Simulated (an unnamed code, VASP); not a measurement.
## One calculation of HfS2, two programs

```
CELL_PARAMETERS angstrom
3.69100 0.00000 0.00000
-1.84550 3.19650 0.00000
0.00000 0.00000 32.00000
ATOMIC_POSITIONS crystal
Hf 0.00000 0.00000 0.50000
S 0.33333 0.66667 0.54784
S 0.66667 0.33333 0.45216
```

Alike in both runs: task single point; functional PBE; dispersion D3(BJ); k mesh 9 × 9 × 1; occupations gaussian, width 0.02 eV; no spin polarisation.

|  | VASP | unnamed code |
| --- | --- | --- |
| version | VASP 6.6.1 | unnamed code |
| potentials or method | VASP PAW PBE potentials, release 64 (Hf_pv, S), cutoff 400 eV | scalar-relativistic, plane waves, PAW |
| valence electrons in the cell | 22 | 38 |

```tsv
	VASP	unnamed code	unnamed code less VASP
gap on the k mesh at the Fermi level (eV)	1.18	1.17	-0.006
least direct gap on the mesh (eV)	2.05	2.05	-0.006
rms of the force components (eV/Å)	0.580	0.550	-0.0297
```

Atom by atom the forces differ by 0.030 eV/Å (rms over components). VASP's potentials hold 22 valence electrons a cell and the unnamed code's 38, so a difference there can come from the potentials and not from the codes.

Neither program's run includes spin-orbit coupling.

Run times:

|  | VASP | unnamed code |
| --- | --- | --- |
| wall time | not given | 6.8 s |
| run on | 1 core | 1 thread |
| processor | Intel Xeon 6975P-C | Arm Neoverse V2 |
| launch command | `mpirun -np 1 vasp_std > vasp.out` | `dft run input.yaml --threads 1 --pin off --max-ram 3072MiB --backend cpu --events-out ev --progress --plain --runs-dir out` |

Each run was timed once on a shared host, so it is rough. A run may also have computed things that aren't shown. The unnamed code was a development build.
